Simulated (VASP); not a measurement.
# Cl (P6_3/mmc) in VASP: single point with PBEsol

Aim: the single point of Cl with PBEsol.

Everything below comes from runs of VASP 6.6.1. Logs are shortened: lines on timing, memory, paths and dates and some standing lists are left out, and cuts for length are marked.

### Step 1. The cell of the first run

The structure is hexagonal, space group P6_3/mmc (No. 194). The conventional cell has a = 3.549 Å, b = 3.549 Å, c = 3.904 Å, α = 90.00°, β = 90.00°, γ = 120.00°. Cl (site symmetry -6m2) has 12 Cl at 2.83 to 3.55 Å within 3.7 Å.

### Step 2. Single point, PBEsol

The input, INCAR:

```
SYSTEM = Cl
PREC = Accurate ; ENCUT = 500
EDIFF = 1E-6 ; ISMEAR = -1
SIGMA = 0.08 ; LREAL = .False.
LASPH = .True. ; NELM = 120
ALGO = Normal ; ISIF = 2
LWAVE = .False. ; LCHARG = .False.
GGA = PS ; NBANDS = 14
GGA_COMPAT = .False.
```

The input, KPOINTS:

```
regular mesh
0
Gamma
  14 14 8
  0 0 0
```

The input, POSCAR:

```
Cl
1.0
    3.5492475913      0.0000000000      0.0000000000
   -1.7746237957      3.0737385783      0.0000000000
    0.0000000000      0.0000000000      3.9043912541
Cl
2
Direct
    0.3333333333      0.6666666667      0.2500000000
    0.6666666667      0.3333333333      0.7500000000
```

Potentials or basis: VASP PAW PBE potentials, release 64 (Cl).

Run with:

```sh
$ cat potpaw_PBE.64/Cl/POTCAR > POTCAR
$ mpirun -np 1 vasp_std > vasp.out
```

OUTCAR:

```text
SYSTEM = Cl
   PREC = Accurate
   ENCUT = 500
   EDIFF = 1E-6
   ISMEAR = -1
   LREAL = .False.
   LASPH = .True.
   NELM = 120
   ISIF = 2
   GGA = PS

 ion  position               nearest neighbor table
   1  0.333  0.667  0.250-
   2  0.667  0.333  0.750-

  LATTYP: Found a hexagonal cell.
 ALAT       =     3.5492475913
 C/A-ratio  =     1.1000616761

  Lattice vectors:

 A1 = (   3.5492475913,   0.0000000000,   0.0000000000)
 A2 = (  -1.7746237957,   3.0737385783,   0.0000000000)
 A3 = (   0.0000000000,   0.0000000000,   3.9043912541)

Analysis of symmetry for initial positions (statically):
=====================================================================
 Subroutine PRICEL returns:
 Original cell was already a primitive cell.

 Routine SETGRP: Setting up the symmetry group for a
 hexagonal supercell.

 Subroutine GETGRP returns: Found 24 space group operations
 (whereof 12 operations were pure point group operations)
 out of a pool of 24 trial point group operations.

The static configuration has the point symmetry D_3d.
 The point group associated with its full space group is D_6h.

Analysis of symmetry for dynamics (positions and initial velocities):
=====================================================================
 Subroutine PRICEL returns:
 Original cell was already a primitive cell.

 Routine SETGRP: Setting up the symmetry group for a
 hexagonal supercell.

 Subroutine GETGRP returns: Found 24 space group operations
 (whereof 12 operations were pure point group operations)
 out of a pool of 24 trial point group operations.

The dynamic configuration has the point symmetry D_3d.
 The point group associated with its full space group is D_6h.

 Subroutine INISYM returns: Found 24 space group operations
 (whereof 12 operations are pure point group operations),
 and found     1 'primitive' translations

----------------------------------------------------------------------------------------

                                     Primitive cell

  volume of cell :      42.5948

  direct lattice vectors                    reciprocal lattice vectors
     3.549247591  0.000000000  0.000000000     0.281749857  0.162668356  0.000000000
    -1.774623796  3.073738578  0.000000000     0.000000000  0.325336711  0.000000000
     0.000000000  0.000000000  3.904391254     0.000000000  0.000000000  0.256121873

  length of vectors
     3.549247591  3.549247591  3.904391254     0.325336711  0.325336711  0.256121873

  position of ions in fractional coordinates (direct lattice)
     0.333333333  0.666666667  0.250000000
     0.666666667  0.333333333  0.750000000

  ion indices of the primitive-cell ions
   primitive index   ion index
                 1           1
                 2           2

----------------------------------------------------------------------------------------

 KPOINTS: regular mesh

Automatic generation of k-mesh.
 Grid dimensions read from file:
 generate k-points for:   14   14    8

 Generating k-lattice:

  Cartesian coordinates                     Fractional coordinates (reciprocal lattice)
     0.020124990  0.011619168  0.000000000     0.071428571  0.000000000  0.000000000
     0.000000000  0.023238337  0.000000000     0.000000000  0.071428571  0.000000000
     0.000000000  0.000000000  0.032015234     0.000000000  0.000000000  0.125000000

  Length of vectors
     0.023238337  0.023238337  0.032015234

  Shift w.r.t. Gamma in fractional coordinates (k-lattice)
     0.000000000  0.000000000  0.000000000

 Subroutine IBZKPT returns following result:
 ===========================================

 Found    120 irreducible k-points:

 Following reciprocal coordinates:
            Coordinates               Weight
  0.000000  0.000000  0.000000      1.000000
  0.071429  0.000000  0.000000      6.000000
  0.142857 -0.000000  0.000000      6.000000
  0.214286 -0.000000  0.000000      6.000000
  0.285714 -0.000000  0.000000      6.000000
  0.357143 -0.000000  0.000000      6.000000
[... 16 lines left out ...]
  0.285714  0.285714  0.000000      6.000000
  0.357143  0.285714  0.000000      6.000000
 [... further k-points ...]
   k-points           NKPTS =    120   k-points in BZ     NKDIM =    120   number of bands    NBANDS=     14
   number of dos      NEDOS =    301   number of ions     NIONS =      2
   total plane-waves  NPLWV =  21952
   dimension x,y,z NGX =    28 NGY =   28 NGZ =   28
   dimension x,y,z NGXF=    56 NGYF=   56 NGZF=   56
   ions per type =               2
   NGX,Y,Z   is equivalent  to a cutoff of  13.12, 13.12, 11.92 a.u.
   NGXF,Y,Z  is equivalent  to a cutoff of  26.23, 26.23, 23.84 a.u.
 SYSTEM =  Cl
   PREC   = accura    normal or accurate (medium, high low for compatibility)
   ISTART =      0    job   : 0-new  1-cont  2-samecut
   ICHARG =      2    charge: 1-file 2-atom 10-const
   ISPIN  =      1    spin polarized calculation?
   LNONCOLLINEAR =      F non collinear calculations
   LSORBIT =      F    spin-orbit coupling
   LASPH  =      T    aspherical Exc in radial PAW
   ENCUT  =  500.0 eV  36.75 Ry    6.06 a.u.   6.47  6.47  7.12*2*pi/ulx,y,z
   NELM   =    120;   NELMIN=  2; NELMDL= -5     # of ELM steps
   EDIFF  = 0.1E-05   stopping-criterion for ELM
   LREAL  =      F    real-space projection
   EDIFFG = 0.1E-04   stopping-criterion for IOM
   NSW    =      0    number of steps for IOM
   IBRION =     -1    ionic relax: 0-MD 1-quasi-New 2-CG
   NFREE  =      0    steps in history (QN), initial steepest desc. (CG)
   ISIF   =      2    stress and relaxation
   ISYM   =      2    0-nonsym 1-usesym 2-fastsym
   POTIM  = 0.5000    time-step for ionic-motion
   TEBEG  =    0.0;   TEEND  =   0.0 temperature during run
   PSTRESS=    0.0 pullay stress
   NELECT =      14.0000    total number of electrons
   NUPDOWN=      -1.0000    fix difference up-down
   EMIN   =  10.00;   EMAX   =-10.00  energy-range for DOS
   EFERMI =   0.00;   METHOD = LEGACY
   ISMEAR =    -1;   SIGMA  =   0.08  broadening in eV -4-tet -1-fermi 0-gaus
   EFERMI_NEDOS =   21; number of points for ismear=-14 and -15
   IALGO  =     38    algorithm
   IMIX   =      4    mixing-type and parameters
     AMIX     =   0.40;   BMIX     =  1.00
     AMIX_MAG =   1.60;   BMIX_MAG =  1.00
  volume/ion in A,a.u.               =      21.30       143.72
  Fermi-wavevector in a.u.,A,eV,Ry     =   1.129792  2.134998 17.366897  1.276431
  Thomas-Fermi vector in A             =   2.266487
   LORBIT       =      0    0 simple, 1 ext, 2 COOP (PROOUT), +10 PAW based schemes
   GGA     = PS    functional components
   LHFCALC =     F    Hartree Fock is set to
   AEXX    =    0.0000 exact exchange contribution
   IVDW    =     0    specifies the selected vdW correction
   LEPSILON=     F    determine dielectric tensor
   LRPA    =     F    only Hartree local field effects (RPA)
 non-spin polarized calculation
  energy-cutoff  :      500.00
  volume of cell :       42.59
 maximum number of plane-waves:      1107
 NGX is ok and might be reduce to    28

 number of electron      14.0000000 magnetization

 Free energy of the ion-electron system (eV)
  ---------------------------------------------------
  ext. energy  EPLUGINS =         0.00000000
  ---------------------------------------------------
  free energy    TOTEN  =        -2.73317800 eV

  energy without entropy =       -2.67607166  energy(sigma->0) =       -2.70462483

 E-fermi :   2.1541     XC(G=0):  -9.6573

 val. band max:        2.1379078257   @ k =   0.3571   0.2143   0.0000
 cond. band min:       2.1549189550   @ k =   0.2857   0.2143   0.0000
 fundamental gap:      0.0170111292
 Fermi energy:         2.1540577272

 k-point     1 :       0.0000    0.0000    0.0000
  band No.  band energies     occupation
      1     -13.8940      2.00000
      2     -10.5549      2.00000
      3      -2.2488      2.00000
      4      -0.0319      2.00000
      5      -0.0319      2.00000
      6       1.9550      1.84656
      7       1.9550      1.84656
      8       3.1144      0.00001
      9       9.2875      0.00000
     10      10.5585      0.00000
     11      14.0651      0.00000
     12      14.0651      0.00000
     13      15.6207      0.00000
     14      15.6207      0.00000

 k-point     2 :       0.0714    0.0000    0.0000
  band No.  band energies     occupation
      1     -13.8528      2.00000
      2     -10.5801      2.00000
      3      -2.2009      2.00000
      4      -0.1348      2.00000
      5      -0.1026      2.00000
      6       1.8544      1.95386
      7       2.0031      1.73671
      8       3.0321      0.00003
      9       9.4416      0.00000
     10      10.7601      0.00000
     11      13.7271      0.00000
     12      14.1717      0.00000
     13      15.4724      0.00000
     14      15.5730      0.00000

 k-point     3 :       0.1429   -0.0000    0.0000
  band No.  band energies     occupation
      1     -13.7317      2.00000
      2     -10.6574      2.00000
      3      -2.0592      2.00000
      4      -0.4109      2.00000
      5      -0.2812      2.00000
      6       1.5987      1.99807
      7       2.1174      1.22543
      8       2.7954      0.00066
      9       9.8309      0.00000
     10      11.2378      0.00000
     11      13.1936      0.00000
     12      14.4989      0.00000
     13      15.1192      0.00000
     14      15.3375      0.00000
[... 324 lines left out ...]
 k-point    23 :       0.2857    0.2857    0.0000
  band No.  band energies     occupation
      1     -12.3751      2.00000
      2     -11.7432      2.00000
      3      -2.3047      2.00000
      4      -0.3865      2.00000
      5      -0.3558      2.00000
      6       0.3196      2.00000
      7       0.5751      2.00000
      8       2.0764      1.45039
      9      11.4577      0.00000
     10      11.5828      0.00000
     11      12.2837      0.00000
     12      13.8782      0.00000
     13      17.2527      0.00000
     14      18.2734      0.00000

 k-point    24 :       0.3571    0.2857    0.0000
  band No.  band energies     occupation
      1     -12.1910      2.00000
      2     -11.9168      2.00000
      3      -2.3885      2.00000
      4      -0.2111      2.00000
      5      -0.0988      2.00000
      6       0.1355      2.00000
      7       0.3058      2.00000
      8       2.0484      1.57867
      9      11.4528      0.00000
     10      11.5620      0.00000
     11      12.8797      0.00000
     12      13.2157      0.00000
     13      17.6013      0.00000
     14      18.6063      0.00000

 [... further k-points ...]
[... 5 lines left out ...]
  --------------------------------------------------------------------------------------
  -------------------------------------------------------------------------------------
  Total       -0.3121868     -0.3121868     -0.3078692      0.0000000      0.0000000     -0.0000000
  in kB      -11.7427168    -11.7427168    -11.5803111      0.0000000      0.0000000     -0.0000000
  external PRESSURE =     -11.6885816 kB  Pullay stress =       0.0000000 kB

 VOLUME and BASIS-vectors are now :
 -----------------------------------------------------------------------------
  energy-cutoff  :      500.00
  volume of cell :       42.59
      direct lattice vectors                 reciprocal lattice vectors
     3.549247591  0.000000000  0.000000000     0.281749857  0.162668356  0.000000000
    -1.774623796  3.073738578  0.000000000     0.000000000  0.325336711  0.000000000
     0.000000000  0.000000000  3.904391254     0.000000000  0.000000000  0.256121873

 POSITION                                       TOTAL-FORCE (eV/Angst)
 -----------------------------------------------------------------------------------
     -0.00000      2.04916      0.97610        -0.000000      0.000000      0.000000
      1.77462      1.02458      2.92829         0.000000     -0.000000      0.000000
 -----------------------------------------------------------------------------------
    total drift:                               -0.000000      0.000000     -0.000000

  FREE ENERGIE OF THE ION-ELECTRON SYSTEM (eV)
  ---------------------------------------------------
  free  energy   TOTEN  =        -2.7331780031 eV

  energy  without entropy=       -2.6760716573  energy(sigma->0) =       -2.70462483
```

Run time: 36 s. Hardware: 1 thread of Intel Xeon (Emerald Rapids), shared host; peak memory 0.18 GiB.

What came out:

```yaml
Free_energy: -2.7332 eV
Pressure: -1.2 GPa
Band_gap_on_the_k_mesh: zero (bands 7 and 8 overlap by 2.04 eV)
```

Caveat: the PAW data sets were made with another functional, which shifts forces and pressure a little.
